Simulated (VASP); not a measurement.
# TiB (I-4m2) in VASP: a series of runs

TiB is run at these levels: LDA; tasks: single point.

All numbers are computed with VASP 6.6.1; they aren't measurements. Logs are shortened: lines on timing, memory, paths and dates and some standing lists are left out, and cuts for length are marked.

## (1) The cell of the first run

Symmetry: I-4m2, No. 119, tetragonal system. Conventional cell: a = 2.971 Å, b = 2.971 Å, c = 3.950 Å, α = 90.00°, β = 90.00°, γ = 90.00°. Within 2.4 Å of Ti (site symmetry -4m2) lie 4 B at 1.78 Å. B (site symmetry -4m2) has 4 Ti at 1.78 Å within 2.4 Å.

## (2) Single point, LDA (strain -0.0600 x Voigt [0, 0, 1, 0, 0, 0])

The input, INCAR:

```
SYSTEM = TiB
  PREC = Accurate
  ENCUT = 520
  EDIFF = 1E-7
  ISMEAR = 0
  SIGMA = 0.15
  LREAL = .False.
  LASPH = .True.
  NELM = 60
  ALGO = Normal
  ISIF = 2
  LWAVE = .False.
  LCHARG = .True.
  GGA = CA
  LELF = .True.
  LVHAR = .True.
  NBANDS = 14
```

The input, KPOINTS:

```
regular mesh
0
Gamma
  20 20 20
  0 0 0
```

The input, POSCAR:

```
TiB
1.0
    0.0000000000      2.1010000000      1.9749400000
    2.1010000000      0.0000000000      1.9749400000
    2.1010000000      2.1010000000      0.0000000000
Ti B
1 1
Direct
    0.7500000000      0.7500000000      0.7500000000
    0.0000000000      0.0000000000      0.0000000000
```

Potentials or basis: VASP PAW LDA potentials, release 64 (Ti_sv, B).

The run is started by

```console
$ cat potpaw_LDA.64/Ti_sv/POTCAR potpaw_LDA.64/B/POTCAR > POTCAR
$ mpirun -np 1 vasp_std > vasp.out
```

OUTCAR:

```text
SYSTEM = TiB
   PREC = Accurate
   ENCUT = 520
   EDIFF = 1E-7
   ISMEAR = 0
   LREAL = .False.
   LASPH = .True.
   NELM = 60
   ISIF = 2
   GGA = CA

 ion  position               nearest neighbor table
   1  0.750  0.750  0.750-   2 1.78   2 1.78   2 1.78   2 1.78
   2  0.000  0.000  0.000-   1 1.78   1 1.78   1 1.78   1 1.78

  LATTYP: Found a body centered tetragonal cell.
 ALAT       =     2.9712626945
 C/A-ratio  =     1.3293607486

  Lattice vectors:

 A1 = (   0.0000000000,  -2.1010000000,  -1.9749400000)
 A2 = (   0.0000000000,   2.1010000000,  -1.9749400000)
 A3 = (   2.1010000000,   0.0000000000,   1.9749400000)

Analysis of symmetry for initial positions (statically):
=====================================================================
 Subroutine PRICEL returns:
 Original cell was already a primitive cell.

 Routine SETGRP: Setting up the symmetry group for a
 body centered tetragonal supercell.

 Subroutine GETGRP returns: Found  8 space group operations
 (whereof  8 operations were pure point group operations)
 out of a pool of 16 trial point group operations.

The static configuration has the point symmetry D_2d.

Analysis of symmetry for dynamics (positions and initial velocities):
=====================================================================
 Subroutine PRICEL returns:
 Original cell was already a primitive cell.

 Routine SETGRP: Setting up the symmetry group for a
 body centered tetragonal supercell.

 Subroutine GETGRP returns: Found  8 space group operations
 (whereof  8 operations were pure point group operations)
 out of a pool of 16 trial point group operations.

The dynamic configuration has the point symmetry D_2d.

 Subroutine INISYM returns: Found  8 space group operations
 (whereof  8 operations are pure point group operations),
 and found     1 'primitive' translations

----------------------------------------------------------------------------------------

                                     Primitive cell

  volume of cell :      17.4356

  direct lattice vectors                    reciprocal lattice vectors
     0.000000000  2.101000000  1.974940000    -0.237981913  0.237981913  0.253172248
     2.101000000  0.000000000  1.974940000     0.237981913 -0.237981913  0.253172248
     2.101000000  2.101000000  0.000000000     0.237981913  0.237981913 -0.253172248

  length of vectors
     2.883502905  2.883502905  2.971262695     0.421149581  0.421149581  0.421149581

  position of ions in fractional coordinates (direct lattice)
     0.750000000  0.750000000  0.750000000
     0.000000000  0.000000000  0.000000000

  ion indices of the primitive-cell ions
   primitive index   ion index
                 1           1
                 2           2

----------------------------------------------------------------------------------------

 KPOINTS: regular mesh

Automatic generation of k-mesh.
 Grid dimensions read from file:
 generate k-points for:   20   20   20

 Generating k-lattice:

  Cartesian coordinates                     Fractional coordinates (reciprocal lattice)
    -0.011899096  0.011899096  0.012658612     0.050000000  0.000000000  0.000000000
     0.011899096 -0.011899096  0.012658612     0.000000000  0.050000000  0.000000000
     0.011899096  0.011899096 -0.012658612    -0.000000000 -0.000000000  0.050000000

  Length of vectors
     0.021057479  0.021057479  0.021057479

  Shift w.r.t. Gamma in fractional coordinates (k-lattice)
     0.000000000  0.000000000  0.000000000

 Subroutine IBZKPT returns following result:
 ===========================================

 Found    641 irreducible k-points:

 Following reciprocal coordinates:
            Coordinates               Weight
  0.000000  0.000000  0.000000      1.000000
  0.050000  0.000000  0.000000      8.000000
  0.100000 -0.000000  0.000000      8.000000
  0.150000 -0.000000  0.000000      8.000000
  0.200000 -0.000000  0.000000      8.000000
  0.250000 -0.000000  0.000000      8.000000
[... 16 lines left out ...]
 -0.400000  0.050000  0.000000      8.000000
 -0.350000  0.050000  0.000000      8.000000
 [... further k-points ...]
   k-points           NKPTS =    641   k-points in BZ     NKDIM =    641   number of bands    NBANDS=     14
   number of dos      NEDOS =    301   number of ions     NIONS =      2
   total plane-waves  NPLWV =  13824
   dimension x,y,z NGX =    24 NGY =   24 NGZ =   24
   dimension x,y,z NGXF=    48 NGYF=   48 NGZF=   48
   ions per type =               1   1
   NGX,Y,Z   is equivalent  to a cutoff of  13.84, 13.84, 13.43 a.u.
   NGXF,Y,Z  is equivalent  to a cutoff of  27.67, 27.67, 26.86 a.u.
 SYSTEM =  TiB
   PREC   = accura    normal or accurate (medium, high low for compatibility)
   ISTART =      0    job   : 0-new  1-cont  2-samecut
   ICHARG =      2    charge: 1-file 2-atom 10-const
   ISPIN  =      1    spin polarized calculation?
   LNONCOLLINEAR =      F non collinear calculations
   LSORBIT =      F    spin-orbit coupling
   LASPH  =      T    aspherical Exc in radial PAW
   ENCUT  =  520.0 eV  38.22 Ry    6.18 a.u.   5.36  5.36  5.52*2*pi/ulx,y,z
   NELM   =     60;   NELMIN=  2; NELMDL= -5     # of ELM steps
   EDIFF  = 0.1E-06   stopping-criterion for ELM
   LREAL  =      F    real-space projection
   EDIFFG = 0.1E-05   stopping-criterion for IOM
   NSW    =      0    number of steps for IOM
   IBRION =     -1    ionic relax: 0-MD 1-quasi-New 2-CG
   NFREE  =      0    steps in history (QN), initial steepest desc. (CG)
   ISIF   =      2    stress and relaxation
   ISYM   =      2    0-nonsym 1-usesym 2-fastsym
   POTIM  = 0.5000    time-step for ionic-motion
   TEBEG  =    0.0;   TEEND  =   0.0 temperature during run
   PSTRESS=    0.0 pullay stress
   NELECT =      15.0000    total number of electrons
   NUPDOWN=      -1.0000    fix difference up-down
   EMIN   =  10.00;   EMAX   =-10.00  energy-range for DOS
   EFERMI =   0.00;   METHOD = LEGACY
   ISMEAR =     0;   SIGMA  =   0.15  broadening in eV -4-tet -1-fermi 0-gaus
   EFERMI_NEDOS =   21; number of points for ismear=-14 and -15
   IALGO  =     38    algorithm
   IMIX   =      4    mixing-type and parameters
     AMIX     =   0.40;   BMIX     =  1.00
     AMIX_MAG =   1.60;   BMIX_MAG =  1.00
  volume/ion in A,a.u.               =       8.72        58.83
  Fermi-wavevector in a.u.,A,eV,Ry     =   1.557017  2.942335 32.984614  2.424301
  Thomas-Fermi vector in A             =   2.660728
   LORBIT       =      0    0 simple, 1 ext, 2 COOP (PROOUT), +10 PAW based schemes
   GGA     = CA    functional components
   LHFCALC =     F    Hartree Fock is set to
   AEXX    =    0.0000 exact exchange contribution
   IVDW    =     0    specifies the selected vdW correction
   LEPSILON=     F    determine dielectric tensor
   LRPA    =     F    only Hartree local field effects (RPA)
 non-spin polarized calculation
 Gauss-broadening in eV      SIGMA  =   0.15
  energy-cutoff  :      520.00
  volume of cell :       17.44
 maximum number of plane-waves:       499
 NGX is ok and might be reduce to    24

 number of electron      15.0000000 magnetization

 Free energy of the ion-electron system (eV)
  ---------------------------------------------------
  ext. energy  EPLUGINS =         0.00000000
  ---------------------------------------------------
  free energy    TOTEN  =       -11.22476417 eV

  energy without entropy =      -11.21597902  energy(sigma->0) =      -11.22037160

 E-fermi :   9.9572     XC(G=0): -13.3202

 val. band max:        9.9543104612   @ k =  -0.3500   0.3500   0.0000
 cond. band min:       9.9585880215   @ k =   0.3500   0.3000   0.0000
 fundamental gap:      0.0042775603
 Fermi energy:         9.9571695432

 k-point     1 :       0.0000    0.0000    0.0000
  band No.  band energies     occupation
      1     -44.1849      2.00000
      2     -20.6125      2.00000
      3     -20.6125      2.00000
      4     -20.5479      2.00000
      5       0.9507      2.00000
      6       7.7701      2.00000
      7       7.7701      2.00000
      8       7.9815      2.00000
      9      12.8800      0.00000
     10      13.6066      0.00000
     11      22.8337      0.00000
     12      22.8337      0.00000
     13      22.9552      0.00000
     14      23.8029      0.00000

 k-point     2 :       0.0500    0.0000    0.0000
  band No.  band energies     occupation
      1     -44.1811      2.00000
      2     -20.6310      2.00000
      3     -20.6170      2.00000
      4     -20.5574      2.00000
      5       1.0273      2.00000
      6       7.7633      2.00000
      7       7.8016      2.00000
      8       7.9984      2.00000
      9      12.8534      0.00000
     10      13.5663      0.00000
     11      22.6896      0.00000
     12      22.8829      0.00000
     13      23.1325      0.00000
     14      23.7387      0.00000

 k-point     3 :       0.1000   -0.0000    0.0000
  band No.  band energies     occupation
      1     -44.1701      2.00000
      2     -20.6951      2.00000
      3     -20.6301      2.00000
      4     -20.5740      2.00000
      5       1.2523      2.00000
      6       7.7142      2.00000
      7       7.8889      2.00000
      8       8.0779      2.00000
      9      12.7907      0.00000
     10      13.4609      0.00000
     11      22.3728      0.00000
     12      22.9987      0.00000
     13      23.4285      0.00000
     14      23.6487      0.00000
[... 324 lines left out ...]
 k-point    23 :      -0.4000    0.0500    0.0000
  band No.  band energies     occupation
      1     -44.0372      2.00000
      2     -21.4938      2.00000
      3     -20.7791      2.00000
      4     -20.6954      2.00000
      5       4.2294      2.00000
      6       7.4788      2.00000
      7       8.3213      2.00000
      8       8.8668      2.00000
      9      13.8368      0.00000
     10      14.0416      0.00000
     11      16.7651      0.00000
     12      20.6737      0.00000
     13      21.1476      0.00000
     14      23.1463      0.00000

 k-point    24 :      -0.3500    0.0500    0.0000
  band No.  band energies     occupation
      1     -44.0532      2.00000
      2     -21.4012      2.00000
      3     -20.7577      2.00000
      4     -20.6878      2.00000
      5       3.8724      2.00000
      6       7.3929      2.00000
      7       8.3407      2.00000
      8       8.8313      2.00000
      9      13.3650      0.00000
     10      13.8422      0.00000
     11      17.5192      0.00000
     12      21.1382      0.00000
     13      21.7974      0.00000
     14      23.4794      0.00000

 [... further k-points ...]

------------------------ aborting loop because EDIFF is reached ----------------------------------------

  FORCE on cell =-STRESS in cart. coord.  units (eV):
  Direction    XX          YY          ZZ          XY          YZ          ZX
  --------------------------------------------------------------------------------------
  -------------------------------------------------------------------------------------
  Total       15.0842690     15.0842690     13.1848391      0.0000000      0.0000000      0.0000000
  in kB     1386.1136678   1386.1136678   1211.5725043      0.0000000      0.0000000      0.0000000
  external PRESSURE =    1327.9332800 kB  Pullay stress =       0.0000000 kB

 VOLUME and BASIS-vectors are now :
 -----------------------------------------------------------------------------
  energy-cutoff  :      520.00
  volume of cell :       17.44
      direct lattice vectors                 reciprocal lattice vectors
     0.000000000  2.101000000  1.974940000    -0.237981913  0.237981913  0.253172248
     2.101000000  0.000000000  1.974940000     0.237981913 -0.237981913  0.253172248
     2.101000000  2.101000000  0.000000000     0.237981913  0.237981913 -0.253172248

 POSITION                                       TOTAL-FORCE (eV/Angst)
 -----------------------------------------------------------------------------------
      3.15150      3.15150      2.96241         0.000000      0.000000      0.000000
      0.00000      0.00000      0.00000        -0.000000     -0.000000     -0.000000
 -----------------------------------------------------------------------------------
    total drift:                                0.000002      0.000002     -0.000003

  FREE ENERGIE OF THE ION-ELECTRON SYSTEM (eV)
  ---------------------------------------------------
  free  energy   TOTEN  =       -11.2247641710 eV

  energy  without entropy=      -11.2159790245  energy(sigma->0) =      -11.22037160
```

Run time: 59 s. Hardware: 1 thread of Intel Xeon 6975P-C (Granite Rapids), shared host; peak memory 0.27 GiB.

Results:

```
Free energy            : -11.2248 eV
Pressure               : 132.8 GPa
Band gap on the k mesh : zero (an odd number of electrons rules out a gap without spin polarisation)
```

Caveat: the cell differs from its parent crystal (strain -0.0600 x Voigt [0, 0, 1, 0, 0, 0]); the stress differs along the axes, from 121 to 139 GPa; an odd number of electrons without spin polarisation forces a metal; a magnetic or distorted state may lie lower.

[end of part 1 of 2]
